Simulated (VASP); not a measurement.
# NaCl (Pm-3m) in VASP: a series of runs

The runs below take NaCl through vibrations by perturbation theory, elastic constants, with LDA, PBE.

All numbers are computed with VASP 6.6.1; they aren't measurements. Logs are shortened: lines on timing, memory, paths and dates and some standing lists are left out, and cuts for length are marked.

## (1) The cell of the first run

It takes space group Pm-3m (No. 221, cubic). The conventional cell has a = 3.502 Å, b = 3.502 Å, c = 3.502 Å, α = 90.00°, β = 90.00°, γ = 90.00°. Within 4.0 Å of Cl (site symmetry m-3m) lie 8 Na at 3.03 Å and 6 Cl at 3.50 Å. Within 4.0 Å of Na (site symmetry m-3m) lie 8 Cl at 3.03 Å and 6 Na at 3.50 Å.

## (2) Vibrations by perturbation theory, LDA

File INCAR:

```
SYSTEM = NaCl
  PREC = Accurate
  ENCUT = 520
  EDIFF = 1E-8
  ISMEAR = 0
  SIGMA = 0.01
  LREAL = .FALSE.
  LASPH = .TRUE.
  NELM = 60
  ALGO = Normal
  ISIF = 2
  LWAVE = .FALSE.
  LCHARG = .FALSE.
  GGA = CA
  NBANDS = 14
  IBRION = 8
  NSW = 1
  LEPSILON = .TRUE.
```

File KPOINTS:

```
Automatic mesh
0
G
  6 6 6
  0 0 0
```

File POSCAR:

```
NaCl
1.0
    3.5021900000      0.0000000000      0.0000000000
    0.0000000000      3.5021900000      0.0000000000
    0.0000000000      0.0000000000      3.5021900000
Cl Na
1 1
Direct
    0.5000000000      0.5000000000      0.5000000000
    0.0000000000      0.0000000000      0.0000000000
```

Potentials or basis: VASP PAW LDA potentials, release 64 (Cl, Na_pv).

On the command line:

```
$ cat potpaw_LDA.64/Cl/POTCAR potpaw_LDA.64/Na_pv/POTCAR > POTCAR
$ mpirun -np 1 vasp_std > vasp.out
```

OUTCAR:

```text
SYSTEM = NaCl
   PREC = Accurate
   ENCUT = 520
   EDIFF = 1E-8
   ISMEAR = 0
   LREAL = .FALSE.
   LASPH = .TRUE.
   NELM = 60
   ISIF = 2
   GGA = CA
   IBRION = 8
   NSW = 1
   LEPSILON = .TRUE.

 ion  position               nearest neighbor table
   1  0.500  0.500  0.500-
   2  0.000  0.000  0.000-

  LATTYP: Found a simple cubic cell.
 ALAT       =     3.5021900000

  Lattice vectors:

 A1 = (   3.5021900000,   0.0000000000,   0.0000000000)
 A2 = (   0.0000000000,   3.5021900000,   0.0000000000)
 A3 = (   0.0000000000,   0.0000000000,   3.5021900000)

Analysis of symmetry for initial positions (statically):
=====================================================================
 Subroutine PRICEL returns:
 Original cell was already a primitive cell.

 Routine SETGRP: Setting up the symmetry group for a
 simple cubic supercell.

 Subroutine GETGRP returns: Found 48 space group operations
 (whereof 48 operations were pure point group operations)
 out of a pool of 48 trial point group operations.

The static configuration has the point symmetry O_h .

Analysis of symmetry for dynamics (positions and initial velocities):
=====================================================================
 Subroutine PRICEL returns:
 Original cell was already a primitive cell.

 Routine SETGRP: Setting up the symmetry group for a
 simple cubic supercell.

 Subroutine GETGRP returns: Found 48 space group operations
 (whereof 48 operations were pure point group operations)
 out of a pool of 48 trial point group operations.

The dynamic configuration has the point symmetry O_h .

 Subroutine INISYM returns: Found 48 space group operations
 (whereof 48 operations are pure point group operations),
 and found     1 'primitive' translations

----------------------------------------------------------------------------------------

                                     Primitive cell

[... 561 lines left out ...]
     0.00000 -0.00064  0.00000
     0.00000  0.00000 -0.00064

 MACROSCOPIC STATIC DIELECTRIC TENSOR (including local field effects in DFT)
 ------------------------------------------------------
           2.812129     0.000000    -0.000000
           0.000000     2.812129     0.000000
          -0.000000    -0.000000     2.812129
 ------------------------------------------------------

 PIEZOELECTRIC TENSOR (including local field effects)  for field in x, y, z        (e  Angst)
          XX          YY          ZZ          XY          YZ          ZX
  --------------------------------------------------------------------------------
  x     0.00000     0.00000     0.00000     0.00000     0.00000     0.00000
  y     0.00000     0.00000     0.00000     0.00000     0.00000     0.00000
  z     0.00000     0.00000     0.00000     0.00000     0.00000     0.00000

 PIEZOELECTRIC TENSOR (including local field effects)  for field in x, y, z        (C/m^2)
          XX          YY          ZZ          XY          YZ          ZX
  --------------------------------------------------------------------------------
  x     0.00000     0.00000     0.00000     0.00000     0.00000     0.00000
  y     0.00000     0.00000     0.00000     0.00000     0.00000     0.00000
  z     0.00000     0.00000     0.00000     0.00000     0.00000     0.00000

 BORN EFFECTIVE CHARGES (including local field effects) (in |e|, cummulative output)
 ---------------------------------------------------------------------------------
 ion    1
    1    -1.19963    -0.00000    -0.00000
    2    -0.00000    -1.19963    -0.00000
    3     0.00000     0.00000    -1.19963
 ion    2
    1     1.19963     0.00000     0.00000
    2     0.00000     1.19963     0.00000
    3    -0.00000    -0.00000     1.19963

 INTERNAL STRAIN TENSOR FOR ION    2 for displacements in x,y,z  (eV/Angst):
          X           Y           Z          XY          YZ          ZX
  --------------------------------------------------------------------------------
  x     0.00000     0.00000     0.00000     0.00000     0.00000     0.00000
  y     0.00000     0.00000     0.00000     0.00000     0.00000     0.00000
  z     0.00000     0.00000     0.00000     0.00000     0.00000     0.00000

 SECOND DERIVATIVES (NOT SYMMETRIZED)
 ------------------------------------
               1X          1Y          1Z          2X          2Y          2Z
  1X    -0.114596    0.000000   -0.000000    0.114596   -0.000000    0.000000
  1Y     0.000000   -0.114596    0.000000   -0.000000    0.114596    0.000000
  1Z    -0.000000   -0.000000   -0.114596    0.000000    0.000000    0.114596
  2X     0.117692   -0.000000   -0.000000   -0.117692    0.000000    0.000000
  2Y     0.000000    0.117692   -0.000000   -0.000000   -0.117692    0.000000
  2Z    -0.000000   -0.000000    0.117692    0.000000    0.000000   -0.117692

 Eigenvectors and eigenvalues of the dynamical matrix
 ----------------------------------------------------

   1 f  =    1.428714 THz     8.976872 2PiTHz   47.656755 cm-1     5.908682 meV
             X         Y         Z           dx          dy          dz
      1.751095  1.751095  1.751095     0.622126    0.000000   -0.000000
      0.000000  0.000000  0.000000    -0.782917   -0.000000   -0.000000
[... 21 lines left out ...]
   6 f/i=    0.009276 THz     0.058280 2PiTHz    0.309401 cm-1     0.038361 meV
             X         Y         Z           dx          dy          dz
      1.751095  1.751095  1.751095     0.136516    0.445585    0.629108
      0.000000  0.000000  0.000000     0.108479    0.354073    0.499905

--------------------------------------------------------------------------------------------------------

 MACROSCOPIC STATIC DIELECTRIC TENSOR IONIC CONTRIBUTION
 ------------------------------------------------------
          52.192219     0.000000     0.000000
           0.000000    52.192219    -0.000000
           0.000000    -0.000000    52.192219
 ------------------------------------------------------

 ELASTIC MODULI CONTR FROM IONIC RELAXATION (kBar)
 Direction    XX          YY          ZZ          XY          YZ          ZX
 --------------------------------------------------------------------------------
 XX           0.0000      0.0000      0.0000      0.0000      0.0000      0.0000
 YY           0.0000      0.0000      0.0000      0.0000      0.0000      0.0000
 ZZ           0.0000      0.0000      0.0000      0.0000      0.0000      0.0000
 XY           0.0000      0.0000      0.0000      0.0000      0.0000      0.0000
 YZ           0.0000      0.0000      0.0000      0.0000      0.0000      0.0000
 ZX           0.0000      0.0000      0.0000      0.0000      0.0000      0.0000
 --------------------------------------------------------------------------------

 PIEZOELECTRIC TENSOR IONIC CONTR  for field in x, y, z        (C/m^2)
          XX          YY          ZZ          XY          YZ          ZX
  --------------------------------------------------------------------------------
  x     0.00000     0.00000     0.00000     0.00000     0.00000     0.00000
  y     0.00000     0.00000     0.00000     0.00000     0.00000     0.00000
  z     0.00000     0.00000     0.00000     0.00000     0.00000     0.00000
```

OSZICAR:

```text
N       E                     dE             d eps       ncg     rms          rms(c)
DAV:   1     0.996842725095E+02    0.99684E+02   -0.71529E+03   560   0.100E+03
DAV:   2     0.414668593787E+00   -0.99270E+02   -0.90489E+02   638   0.265E+02
DAV:   3    -0.720639060930E+01   -0.76211E+01   -0.75739E+01   704   0.696E+01
DAV:   4    -0.731601174729E+01   -0.10962E+00   -0.10957E+00   674   0.895E+00
[... 168 lines left out ...]
RMM:   8    -0.161619239187E+00   -0.69459E-06   -0.53581E-09  2258   0.322E-04    0.548E-05
RMM:   9    -0.161619383514E+00   -0.14433E-06    0.55158E-09  2376   0.166E-04    0.150E-05
RMM:  10    -0.161619438127E+00   -0.54613E-07    0.95599E-09  2325   0.748E-05    0.471E-06
RMM:  11    -0.161619416998E+00    0.21129E-07    0.39570E-08  2406   0.417E-05    0.444E-06
RMM:  12    -0.161619421138E+00   -0.41400E-08    0.18543E-08  1841   0.295E-05    0.478E-06
 Linear response finished
```

stdout:

```text
POSCAR found type information on POSCAR ClNa
 POSCAR found :  2 types and       2 ions
 scaLAPACK will be used
 LDA part: xc-table for (Slater(with rela. corr.)+CA(PZ))
 , standard interpolation
 POSCAR, INCAR and KPOINTS ok, starting setup
 FFT: planning ... GRIDC
 FFT: planning ... GRID_SOFT
 FFT: planning ... GRID
 WAVECAR not read
 entering main loop
[... 23 lines left out ...]
  Direction:   3
 dielectric tensor                  component  3 :    -0.073    -0.107     2.812
 Linear response DOF=           2
 Linear response progress:
 first order change of Fermi-energy   0.15116E-03
 force on displaced ion       1 direction 1 :  -0.115   0.000  -0.000
 Born effective charge ion    1 direction 1 :  -1.205   0.000   0.000
 Linear response progress:
 first order change of Fermi-energy   0.78750E-04
 force on displaced ion       2 direction 1 :  -0.118   0.000  -0.000
 Born effective charge ion    2 direction 1 :   1.195   0.000   0.000
 Born effective charges drift removed
 Linear response finished
```

It took 75 s on 1 thread of Intel Xeon 6975P-C (Granite Rapids), shared host; peak memory 0.19 GiB.

What came out:

| Property | Result |
| --- | --- |
| Electronic dielectric tensor (diagonal) | 2.81 |
| Born charges (mean of the diagonal) | Cl -1.20; Na +1.20 e |
| Highest phonon frequency at Γ, LO-TO splitting left out | 48 cm⁻¹ |

Phonon frequencies in cm⁻¹ (negative: imaginary):
| q point | frequencies |
| --- | --- |
| (0.000, 0.000, 0.000) | 0 0 0 48 48 48 |

Electronic dielectric tensor:
```
2.81 0.00 0.00
0.00 2.81 0.00
0.00 0.00 2.81
```

Born effective charge tensors (e):
atom 1, Cl
```
-1.20  0.00  0.00
 0.00 -1.20  0.00
 0.00  0.00 -1.20
```
atom 2, Na
```
1.20 0.00 0.00
0.00 1.20 0.00
0.00 0.00 1.20
```

Caveat: the cell stands under pressure or tension, which shifts response properties.

## (3) Elastic constants, LDA

File INCAR:

```
PREC     = Accurate       # precision mode
ENCUT    = 600            # plane-wave cutoff, eV
EDIFF    = 1E-8           # SCF threshold, eV
ISMEAR   = 0              # smearing method
SIGMA    = 0.01           # smearing width, eV
LREAL    = False          # projectors in reciprocal space
LASPH    = True           # aspherical terms in the spheres
NELM     = 60             # most SCF steps
ALGO     = Normal         # electronic algorithm
ISIF     = 3              # what is computed and relaxed
LWAVE    = False          # write WAVECAR
LCHARG   = True           # write CHGCAR
NBANDS   = 14             # bands
IBRION   = 6              # ionic algorithm
NFREE    = 2            
POTIM    = 0.015          # step
NSW      = 1              # ionic steps
```

File KPOINTS:

```
regular mesh
0
Gamma
  6 6 6
```

POSCAR is that of step 2.

Potentials or basis: VASP PAW LDA potentials, release 64 (Cl, Na_pv).

On the command line:

```
$ cat potpaw_LDA.64/Cl/POTCAR potpaw_LDA.64/Na_pv/POTCAR > POTCAR
$ mpirun -np 1 vasp_std > vasp.out
```

OUTCAR:

```text
PREC = Accurate
   ENCUT = 600
   EDIFF = 1E-8
   ISMEAR = 0
   LREAL = False
   LASPH = True
   NELM = 60
   ISIF = 3
   IBRION = 6
   NFREE = 2
   POTIM = 0.015
   NSW = 1

 ion  position               nearest neighbor table
   1  0.500  0.500  0.500-
   2  0.000  0.000  0.000-

  LATTYP: Found a simple cubic cell.
 ALAT       =     3.5021900000
[... 850 lines left out ...]
             X         Y         Z           dx          dy          dz
      1.751095  1.751095  1.751095     0.623470   -0.000000   -0.000000
      0.000000  0.000000  0.000000    -0.781848    0.000000    0.000000
[... 21 lines left out ...]
   6 f/i=    0.006653 THz     0.041805 2PiTHz    0.221936 cm-1     0.027517 meV
             X         Y         Z           dx          dy          dz
      1.751095  1.751095  1.751095     0.492066   -0.607542    0.007006
      0.000000  0.000000  0.000000     0.392389   -0.484473    0.005587

--------------------------------------------------------------------------------------------------------

 ELASTIC MODULI CONTR FROM IONIC RELAXATION (kBar)
 Direction    XX          YY          ZZ          XY          YZ          ZX
 --------------------------------------------------------------------------------
 XX           0.0000      0.0000      0.0000      0.0000      0.0000      0.0000
 YY           0.0000      0.0000      0.0000      0.0000      0.0000      0.0000
 ZZ           0.0000      0.0000      0.0000      0.0000      0.0000      0.0000
 XY           0.0000      0.0000      0.0000      0.0000      0.0000      0.0000
 YZ           0.0000      0.0000      0.0000      0.0000      0.0000      0.0000
 ZX           0.0000      0.0000      0.0000      0.0000      0.0000      0.0000
 --------------------------------------------------------------------------------

 TOTAL ELASTIC MODULI (kBar)
 Direction    XX          YY          ZZ          XY          YZ          ZX
 --------------------------------------------------------------------------------
 XX         705.0935    -16.0671    -16.0671     -0.0000     -0.0000      0.0000
 YY         -16.0671    705.0935    -16.0671      0.0000     -0.0000      0.0000
 ZZ         -16.0671    -16.0671    705.0935     -0.0000      0.0000      0.0000
 XY          -0.0000      0.0000     -0.0000    -41.7702      0.0000      0.0000
 YZ          -0.0000     -0.0000      0.0000      0.0000    -41.7702      0.0000
 ZX           0.0000      0.0000      0.0000      0.0000      0.0000    -41.7702
 --------------------------------------------------------------------------------
```

OSZICAR:

```text
N       E                     dE             d eps       ncg     rms          rms(c)
DAV:   1     0.103286983200E+03    0.10329E+03   -0.74486E+03   560   0.110E+03
DAV:   2     0.862950556671E+00   -0.10242E+03   -0.92994E+02   614   0.294E+02
DAV:   3    -0.719537427293E+01   -0.80583E+01   -0.79983E+01   722   0.730E+01
[... 189 lines left out ...]
DAV:   1    -0.706850261820E+01    0.35336E-02   -0.25312E+00  1276   0.887E+00    0.529E-02
DAV:   2    -0.707196364357E+01   -0.34610E-02   -0.35100E-02  1222   0.115E+00    0.142E-02
DAV:   3    -0.707203460273E+01   -0.70959E-04   -0.74347E-04  1390   0.194E-01    0.946E-03
DAV:   4    -0.707203627195E+01   -0.16692E-05   -0.27068E-05  1336   0.394E-02    0.512E-03
DAV:   5    -0.707203626487E+01    0.70852E-08   -0.10034E-06  1442   0.846E-03    0.168E-03
DAV:   6    -0.707203626488E+01   -0.84128E-11   -0.58223E-08  1304   0.188E-03
  17 F= -.70720363E+01 E0= -.70720363E+01  d E =-.198758E-21
```

Run time: 1.9 min. Hardware: 1 thread of Intel Xeon 6975P-C (Granite Rapids), shared host; peak memory 0.2 GiB.

Results:

- Elastic constants C11, C12, C44: 67, -5, -4 GPa
- Voigt bulk modulus: 19 GPa
- Highest phonon frequency at Γ, LO-TO splitting left out: 46 cm⁻¹

Phonon frequencies in cm⁻¹ (negative: imaginary):
| q point | frequencies |
| --- | --- |
| (0.000, 0.000, 0.000) | 0 0 0 46 46 46 |

Elastic tensor in Voigt notation (GPa, in the Cartesian axes of the cell as first typed):
```
67 -5 -5  0  0  0
-5 67 -5  0  0  0
-5 -5 67  0  0  0
 0  0  0 -4  0  0
 0  0  0  0 -4  0
 0  0  0  0  0 -4
```

Clamped-ion elastic tensor (GPa):
```
67 -5 -5  0  0  0
-5 67 -5  0  0  0
-5 -5 67  0  0  0
 0  0  0 -4  0  0
 0  0  0  0 -4  0
 0  0  0  0  0 -4
```

On the elastic constants: the cell is under a tension of 3.1 GPa (a pressure of −3.1 GPa), the mean of the first three numbers on the first "in kB" line of OUTCAR. With IBRION = 6, VASP's tables follow a convention in which the nine constants of the upper-left block (C11, C12, …, C33) lack the cell's pressure, while stability, moduli and sound speeds follow from the slopes of stress against strain, which include it. So 3.1 GPa was taken from those nine, and the others, such as C44, are unchanged. That makes C11 67 GPa in place of 71, and the Voigt bulk modulus 19 GPa in place of 22. The table in the OUTCAR excerpt is as VASP printed it.

Caveat: the cell is under stress, which shifts elastic constants; the elastic tensor has a negative eigenvalue, so either the cell is unstable as it stands or the mesh is too thin.

(Continued in part 2 of 2.)
